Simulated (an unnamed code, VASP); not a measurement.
TlF in VASP and in the unnamed code

The input INCAR:

```
  PREC = Accurate
  ENCUT = 1010
  EDIFF = 1E-6
  ISMEAR = 0
  SIGMA = 0.01
  LREAL = F
  LASPH = T
  NELM = 200
  ALGO = Normal
  ISIF = 2
  LWAVE = F
  LCHARG = F
  MAGMOM = 0 0 0 0 0 0
  LORBIT = 11
  LSORBIT = T
  GGA_COMPAT = F
  LORBMOM = T
  GGA = PE
  NBANDS = 32
  NELMDL = -8
```

The input KPOINTS:

```
regular mesh
0
Gamma
  1 1 1
```

File POSCAR:

```
TlF
1.0
    9.0000000000      0.0000000000      0.0000000000
    0.0000000000      9.0000000000      0.0000000000
    0.0000000000      0.0000000000     11.1000000000
Tl F
1 1
Direct
    0.5000000000      0.5000000000      0.4054054100
    0.5000000000      0.5000000000      0.5949982000
```

Input for the unnamed code:

```yaml
crystal:
  lattice:
    - [9.0, 0.0, 0.0]
    - [0.0, 9.0, 0.0]
    - [0.0, 0.0, 11.1]
  atoms:
    - { symbol: Tl, position: [0.5, 0.5, 0.40540541] }
    - { symbol: F, position: [0.5, 0.5, 0.5949982] }
basis:
  ecutwfc: 420
  ecutrho_ratio: 4
kpoints:
  mp_grid: { grid: [1, 1, 1] }
hamiltonian:
  xc: pbe
scf:
  occupations: { method: gaussian, width: 0.01 }
output:
  forces: true
  eigenvalues: true
  populations: true
  write_density: true
  write_potential: true
  elf: true
  volumetric_format: npy
magnetization:
  noncollinear: true
  spin_orbit: true
```

Alike in both runs: task single point; functional PBE; k mesh 1 × 1 × 1; occupations gaussian, width 0.01 eV; non-collinear spin, spin-orbit coupling.

|  | VASP | unnamed code |
| --- | --- | --- |
| version | VASP 6.6.1 | unnamed code |
| potentials or method | VASP PAW PBE potentials, release 64 (Tl_d, F_h) | plane waves, PAW |
| plane-wave cutoff (eV) | 1010 | 420 |
| valence electrons in the cell | 20 | 20 |

The unnamed code gave:

```
rms of the force components (eV/Å) : 0.129
```

Q: What did VASP give for the same quantities?

A: rms of the force components (eV/Å): 0.177.

Atom by atom the forces differ by 0.048 eV/Å (rms over components). The unnamed code's warnings: xc potential rough in thin density.

Time and hardware:

- unnamed code: 9.5 s of wall time on 2 threads of an Arm Neoverse N1, started by `dft run input.yaml --threads 2 --pin off --max-ram 5120MiB --backend cpu --events-out ev --progress --plain --runs-dir out`.

Each time is that of a single run on a shared host, so it is rough. A run may also have computed things that aren't shown. The unnamed code was a development build.
